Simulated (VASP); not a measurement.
A run of VASP 6.6.1 is set up as follows.

Contents of INCAR:

```
SYSTEM = ZnSe
PREC = Accurate
ENCUT = 520
EDIFF = 1E-6
ISMEAR = -4
SIGMA = 0.02
LREAL = .False.
LASPH = .True.
NELM = 80
ALGO = Normal
ISIF = 2
LWAVE = .False.
LCHARG = .False.
LDIPOL = .True.
IDIPOL = 3
DIPOL = 0.5 0.5 0.296
GGA = PE
IVDW = 12
NBANDS = 26
```

KPOINTS

```
regular mesh
0
Gamma
  12 12 1
  0 0 0
```

File POSCAR:

```
ZnSe
1.0
    4.0374692284     -0.0000002982      0.0000000000
   -2.0187343560      3.4965510679      0.0000000000
    0.0000000000      0.0000000000     32.1017444800
Zn Se
2 2
Direct
    0.3333333333      0.6666666667      0.2423774657
    0.6666666667      0.3333333333      0.3494906807
    0.0000000000      0.0000000000      0.2299075671
    0.0000000000      0.0000000000      0.3619605793
```

Potentials or basis: VASP PAW PBE potentials, release 64 (Zn, Se).

The run is started by

```console
$ cat potpaw_PBE.64/Zn/POTCAR potpaw_PBE.64/Se/POTCAR > POTCAR
$ mpirun -np 1 vasp_std > vasp.out
```

(1) What does it give for the largest force?

(2) Estimate the dispersion energy per atom.

## Answers

(1) 0.011 eV/Å.

(2) -0.195 eV.

Time and hardware: the PBE+D3(BJ) single point behind this (4 atoms in its input) took 5 min of wall time on one MPI rank of Intel Xeon Platinum 8488C (Sapphire Rapids). The host was shared, so the time is rough.
